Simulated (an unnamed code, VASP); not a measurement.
In3B2H3: VASP beside the unnamed code

```xyz
8
Lattice="2.9267 -4.7579 0.0000 2.9267 4.7579 0.0000 0.0000 0.0000 4.5967" Properties=species:S:1:pos:R:3 pbc="T T T"
In    2.9267   -3.1312    2.2984
In    2.9267    3.1312    2.2984
In    2.9267    0.0000    0.0000
B     0.7632    0.0000    0.0000
B     5.0902    0.0000    0.0000
H     1.9136    0.0000    2.2984
H     3.9398    0.0000    2.2984
H     2.9267    0.0000    2.2984
```

Alike in both runs: functional PBE; k mesh 3 × 3 × 3; occupations gaussian, width 0.15 eV; no spin polarisation.

The unnamed code relaxed the structure, and its values are those at the end. VASP's run is a single point on that final structure, the one shown.

|  | VASP | unnamed code |
| --- | --- | --- |
| version | VASP 6.6.1 | unnamed code |
| potentials or method | VASP PAW PBE potentials, release 64 (In_d, B, H) | scalar-relativistic, plane waves, PAW |
| plane-wave cutoff (eV) | 500 | 420 |
| valence electrons in the cell | 48 | 48 |

VASP gave:

| Property | Result |
| --- | --- |
| gap on the k mesh at the Fermi level (eV) | none |
| pressure (GPa) | 0.2 |
| rms of the force components (eV/Å) | 0.012 |

Task: Which values does the unnamed code return?

Result: gap on the k mesh at the Fermi level (eV): none; pressure (GPa): 0.3; rms of the force components (eV/Å): 0.009.

A gap of «none» marks a metal or a gap that the smearing closes. With one functional, cell and mesh, what is left measures potentials, basis and numerics.

The k mesh is coarse, so the values compare programs but aren't converged.

Time and hardware:

- unnamed code: 55 s of wall time on 1 thread of an Intel Xeon at 2.7 GHz, started by `dft run input.yaml --threads 1 --pin off --max-ram 2560MiB --backend cpu --events-out ev --progress --plain --runs-dir out`.

Each time is that of a single run on a host shared with other jobs, which can slow it. The unnamed code's time covers its whole relaxation, of 16 steps. The unnamed code was a development build. These times show the scale of the cost.
